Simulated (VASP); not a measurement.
# SnO (Cmc2_1) in VASP: a series of runs, part 2 of 2

VASP 6.6.1. The steps go on from the part before.

## Step 3: Single point, PBE

File INCAR:

```
SYSTEM = SnO
PREC = Accurate ; ENCUT = 520
EDIFF = 1E-6 ; ISMEAR = 0
SIGMA = 0.1 ; LREAL = .False.
LASPH = .True. ; NELM = 60
ALGO = Normal ; ISIF = 2
LWAVE = .False. ; LCHARG = .False.
GGA = PE ; NBANDS = 50
```

File KPOINTS:

```
regular mesh
0
Gamma
  8 8 4
  0 0 0
```

File POSCAR:

```
SnO
1.0
    2.5000000000     -2.8600000000      0.0000000000
    2.5000000000      2.8600000000      0.0000000000
    0.0000000000      0.0000000000     11.1200000000
Sn O
4 4
Direct
    0.0000000000      0.0000000000      0.0000000000
    0.0000000000      0.0000000000      0.5000000000
    0.5590000000      0.4410000000      0.2540000000
    0.4410000000      0.5590000000      0.7540000000
    0.9300000000      0.4300000000      0.3800000000
    0.0700000000      0.5700000000      0.8800000000
    0.5700000000      0.0700000000      0.3800000000
    0.4300000000      0.9300000000      0.8800000000
```

Potentials or basis: VASP PAW PBE potentials, release 64 (Sn_d, O).

Run with:

```
$ cat potpaw_PBE.64/Sn_d/POTCAR potpaw_PBE.64/O/POTCAR > POTCAR
$ mpirun -np 1 vasp_std > vasp.out
```

OUTCAR:

```text
SYSTEM = SnO
   PREC = Accurate
   ENCUT = 520
   EDIFF = 1E-6
   ISMEAR = 0
   LREAL = .False.
   LASPH = .True.
   NELM = 60
   ISIF = 2
   GGA = PE

 ion  position               nearest neighbor table
   1  0.000  0.000  0.000-   6 2.15   8 2.15   6 2.53   8 2.53   4 3.72   4 3.72   4 3.72
   2  0.000  0.000  0.500-   5 2.15   7 2.15   7 2.53   5 2.53   3 3.72   3 3.72   3 3.72
   3  0.559  0.441  0.254-   5 1.99   7 1.99   7 2.77   5 2.77   2 3.72   2 3.72   2 3.72
   4  0.441  0.559  0.754-   6 1.99   8 1.99   6 2.77   8 2.77   1 3.72   1 3.72   1 3.72
   5  0.930  0.430  0.380-   7 1.80   3 1.99   2 2.15   2 2.53   3 2.77
   6  0.070  0.570  0.880-   8 1.80   4 1.99   1 2.15   1 2.53   4 2.77
   7  0.570  0.070  0.380-   5 1.80   3 1.99   2 2.15   2 2.53   3 2.77
   8  0.430  0.930  0.880-   6 1.80   4 1.99   1 2.15   1 2.53   4 2.77

  LATTYP: Found a base centered orthorhombic cell.
 ALAT       =     5.0000000000
 B/A-ratio  =     1.1440000000
 C/A-ratio  =     2.2240000000

  Lattice vectors:

 A1 = (   2.5000000000,  -2.8600000000,   0.0000000000)
 A2 = (   2.5000000000,   2.8600000000,   0.0000000000)
 A3 = (   0.0000000000,   0.0000000000,  11.1200000000)

Analysis of symmetry for initial positions (statically):
[... 198 lines left out ...]
      3     -16.0379      2.00000
      4     -16.0326      2.00000
      5     -15.8444      2.00000
      6     -15.8396      2.00000
[... 1261 lines left out ...]
     49      11.3597      0.00000
     50      11.8015      0.00000

 [... further k-points ...]

------------------------ aborting loop because EDIFF is reached ----------------------------------------

  FORCE on cell =-STRESS in cart. coord.  units (eV):
  Direction    XX          YY          ZZ          XY          YZ          ZX
  --------------------------------------------------------------------------------------
  -------------------------------------------------------------------------------------
  Total       30.4961278      0.3574861     -0.5236820      0.0000000      0.0000000      0.0000000
  in kB      307.2659650      3.6018771     -5.2763966      0.0000000      0.0000000      0.0000000
  external PRESSURE =     101.8638152 kB  Pullay stress =       0.0000000 kB

 VOLUME and BASIS-vectors are now :
 -----------------------------------------------------------------------------
  energy-cutoff  :      520.00
  volume of cell :      159.02
      direct lattice vectors                 reciprocal lattice vectors
     2.500000000 -2.860000000  0.000000000     0.200000000 -0.174825175  0.000000000
     2.500000000  2.860000000  0.000000000     0.200000000  0.174825175  0.000000000
     0.000000000  0.000000000 11.120000000     0.000000000  0.000000000  0.089928058

 POSITION                                       TOTAL-FORCE (eV/Angst)
 -----------------------------------------------------------------------------------
      0.00000      0.00000      0.00000        -0.000000      0.945597     -1.022815
      0.00000      0.00000      5.56000        -0.000000     -0.945597     -1.022815
      2.50000     -0.33748      2.82448        -0.000000      2.243637     -1.186714
      2.50000      0.33748      8.38448        -0.000000     -2.243637     -1.186714
      3.40000     -1.43000      4.22560         8.816402     -0.592030      1.104765
      1.60000      1.43000      9.78560        -8.816402      0.592030      1.104765
      1.60000     -1.43000      4.22560        -8.816402     -0.592030      1.104765
      3.40000      1.43000      9.78560         8.816402      0.592030      1.104765
 -----------------------------------------------------------------------------------
    total drift:                                0.000000     -0.000000      0.000835

  FREE ENERGIE OF THE ION-ELECTRON SYSTEM (eV)
  ---------------------------------------------------
  free  energy   TOTEN  =       -37.8354406995 eV

  energy  without entropy=      -37.8204553302  energy(sigma->0) =      -37.82794801
```

stdout:

```text
POSCAR found type information on POSCAR SnO
 POSCAR found :  2 types and       8 ions
 scaLAPACK will be used
 LDA part: xc-table for (Slater+PW92), standard interpolation
 POSCAR, INCAR and KPOINTS ok, starting setup
 FFT: planning ... GRIDC
 FFT: planning ... GRID_SOFT
 FFT: planning ... GRID
 WAVECAR not read
 entering main loop
```

It took 4 min on 1 thread of Intel Xeon 6975P-C (Granite Rapids), shared host; peak memory 0.48 GiB.

Results:

```yaml
Free_energy: -37.8354 eV
Pressure: 10.2 GPa
Largest_force: 8.905 eV/Å
Band_gap_on_the_k_mesh: zero (bands 40 and 41 overlap by 0.35 eV)
```

Forces in eV/Å, atoms in the order of the input:
```
Sn   0.000  0.946 -1.023
Sn   0.000 -0.946 -1.023
Sn   0.000  2.244 -1.187
Sn   0.000 -2.244 -1.187
O    8.816 -0.592  1.105
O   -8.816  0.592  1.105
O   -8.816 -0.592  1.105
O    8.816  0.592  1.105
```

Caveat: the stress differs along the axes, from -1 to 31 GPa; semilocal functionals underestimate gaps, and a narrow one can read as zero; spin-orbit coupling is left out, which moves the levels of the heavy elements; forces of over 1 eV/Å act on the atoms, so gaps and moduli don't describe the material at rest.
